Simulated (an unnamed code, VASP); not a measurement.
## NbC in VASP and in the unnamed code

INCAR

```
SYSTEM = NbC
PREC = Accurate
ENCUT = 600
EDIFF = 1E-6
ISMEAR = -1
SIGMA = 0.08
LREAL = .False.
LASPH = .True.
NELM = 120
ALGO = Normal
ISIF = 2
LWAVE = .False.
LCHARG = .True.
GGA = PS
LELF = .True.
LVHAR = .True.
NBANDS = 16
GGA_COMPAT = .False.
```

The input KPOINTS:

```
regular mesh
0
Gamma
  14 14 14
  0 0 0
```

The input POSCAR:

```
NbC
1.0
    0.0000000000      2.2220000000      2.2000000000
    2.2220000000      0.0000000000      2.2000000000
    2.2220000000      2.2220000000      0.0000000000
Nb C
1 1
Direct
    0.0000000000      0.0000000000      0.0000000000
    0.5000000000      0.5000000000      0.5000000000
```

Input for the unnamed code:

```yaml
crystal:
  lattice:
    - [0.0, 2.222, 2.2]
    - [2.222, 0.0, 2.2]
    - [2.222, 2.222, 0.0]
  atoms:
    - { symbol: Nb, position: [0.0, 0.0, 0.0] }
    - { symbol: C, position: [0.5, 0.5, 0.5] }
kpoints:
  mp_grid: { grid: [14, 14, 14] }
  band_path:
    path:
      - [0.0, 0.0, 0.0]
      - [0.0, 0.5, 0.5]
      - [0.25, 0.75, 0.5]
      - [0.0, 0.5, 0.0]
      - [0.0, 0.0, 0.0]
      - [0.5, 0.5, 0.0]
      - [0.3775125, 0.6224875, 0.0]
      - [-0.3775125, 0.3775125, 0.0]
      - [0.0, 0.0, 0.0]
    npoints: 5
scf:
  occupations: { method: fermi_dirac, width: 0.08 }
hamiltonian:
  xc: pbesol
  pseudopotentials: { kind: all_electron, lapw: { basis_error: 0.00025 } }
output:
  forces: true
  stress: true
  eigenvalues: true
```

Change from the starting cell: equal xx and yy strain of +1 %.

Alike in both runs: task single point; functional PBEsol; k mesh 14 × 14 × 14; occupations fermi-dirac, width 0.08 eV; no spin polarisation.

```csv
,VASP,unnamed code
version,VASP 6.6.1,unnamed code
potentials or method,"VASP PAW PBE potentials, release 64 (Nb_sv, C), cutoff 600 eV","all-electron LAPW, scalar-relativistic"
```

The unnamed code gave:

```
pressure (GPa)                                                : 4.6
traceless stress, the component that is largest in VASP (GPa) : 4.25
```

Q: Which values does VASP return?

A: Pressure (GPa): 4.1; traceless stress, the component that is largest in VASP (GPa): 4.26.

VASP's potentials were made for PBE, not for PBEsol. The unnamed code ran all-electron here, and VASP with PAW potentials.

Time and hardware:

- unnamed code: 35 s of wall time on 1 thread of an Intel Xeon 6975P-C (Granite Rapids), started by `dft run input.yaml --threads 1 --pin off --max-ram 3072MiB --backend cpu --events-out ev --progress --plain --runs-dir out`.

Each time is that of a single run on a shared host, so it is rough. A run may also have computed things that aren't shown. The unnamed code was a development build. These times show the scale of the cost.
